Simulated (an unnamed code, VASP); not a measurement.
## Two plane-wave programs on CdTe

```
CELL_PARAMETERS angstrom
0.00000 3.20500 3.20500
3.20500 0.00000 3.20500
3.20500 3.20500 0.00000
ATOMIC_POSITIONS crystal
Cd 0.00000 0.00000 0.00000
Te 0.75000 0.75000 0.75000
```

Alike in both runs: task single point; functional PBE-based global hybrid with a share of 0.1 of exact exchange; k mesh 2 × 2 × 2; no spin polarisation.

|  | VASP | unnamed code |
| --- | --- | --- |
| version | VASP 6.6.1 | unnamed code |
| potentials or method | VASP PAW PBE potentials, release 64 (Cd, Te), cutoff 400 eV | plane waves, PAW |
| occupations | gaussian, width 0.01 eV | fixed |
| valence electrons in the cell | 18 | 36 |

```tsv
	VASP	unnamed code	unnamed code less VASP
gap on the k mesh at the Fermi level (eV)	1.52	1.50	-0.012
```

VASP's potentials were made for PBE, not for PBE-based global hybrid. VASP's potentials hold 18 valence electrons a cell and the unnamed code's 36, so a difference there can come from the potentials and not from the codes.

The k mesh is coarse, so the values compare programs but aren't converged. Neither program's run includes spin-orbit coupling.
